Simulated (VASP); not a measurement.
MgO, 2 atoms in the cell. The cell holds a slab with vacuum, 2 atoms: a = 3.083 Å, b = 3.083 Å, c = 28.000 Å, α = 90.00°, β = 90.00°, γ = 120.00°. 

| Quantity | Value |
| --- | --- |
| Program | VASP 6.6.1 |
| Task | single point |
| Functional | LDA |
| Potentials or basis | VASP PAW LDA potentials, release 64 (Mg, O) |
| Cutoff | 520 eV |
| k mesh | 9 × 9 × 1 |
| Occupations | gaussian, width 0.02 eV |
| Spin | no spin polarisation |
| Dipole correction | yes |
| Further INCAR settings | ALGO = Normal; EDIFF = 1e-06; NBANDS = 11; NELMDL = -8 |

Potentials or basis: VASP PAW LDA potentials, release 64 (Mg, O).

Launch:

```sh
$ cat potpaw_LDA.64/Mg/POTCAR potpaw_LDA.64/O/POTCAR > POTCAR
$ mpirun -np 1 vasp_std > vasp.out
```

Hardware: 1 thread of Intel(R) Xeon(R) 6975P-C (Granite Rapids) (shared host).

**Question.** How long does it take, and how much memory?

**Answer.** Wall time 19 s on 1 thread of Intel(R) Xeon(R) 6975P-C (Granite Rapids), with other jobs on the host, peak memory 0.26 GiB. Counts: scf iterations 24, k points 12.
